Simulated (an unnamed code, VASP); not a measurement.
**Li: VASP beside the unnamed code**

```
CELL_PARAMETERS angstrom
-1.75465 1.75465 1.75465
1.75465 -1.75465 1.75465
1.75465 1.75465 -1.75465
ATOMIC_POSITIONS crystal
Li 0.00000 0.00000 0.00000
```

Alike in both runs: task relaxation of cell and atoms; functional RPBE; dispersion D3(BJ); k mesh 11 × 11 × 11; occupations fermi-dirac, width 0.05 eV; no spin polarisation.

```csv
,VASP,unnamed code
version,VASP 6.6.1,unnamed code
potentials or method,"VASP PAW PBE potentials, release 64 (Li_sv), cutoff 600 eV","all-electron LAPW, scalar-relativistic"
```

VASP gave:

* gap on the k mesh at the Fermi level, each at its own relaxed structure (eV): none
* relaxed volume (Å³/atom): 11.91
* relaxed cell length with the largest relative difference (Å): 2.491

Estimate the unnamed code's values.

gap on the k mesh at the Fermi level, each at its own relaxed structure (eV): none; relaxed volume (Å³/atom): 11.94; relaxed cell length with the largest relative difference (Å): 2.494.

VASP's potentials were made for PBE, not for RPBE. A gap of «none» marks a metal or a gap that the smearing closes. The unnamed code ran all-electron here, and VASP with PAW potentials.

Noted on VASP's run: the cutoff is short for stress, so the pressure is rough; the volume moved by over 15 %. Noted on the unnamed code's run: the volume moved by over 15 %.

Time and hardware:

- unnamed code: 3.9 s of wall time on 1 thread of an Intel Xeon at 2.7 GHz, started by `dft run input.yaml --threads 1 --pin off --max-ram 3072MiB --backend cpu --events-out ev --progress --plain --runs-dir out`.

Each time is that of a single run on a host shared with other jobs, which can slow it. The unnamed code's time covers its whole relaxation, of 7 steps. The unnamed code was a development build.
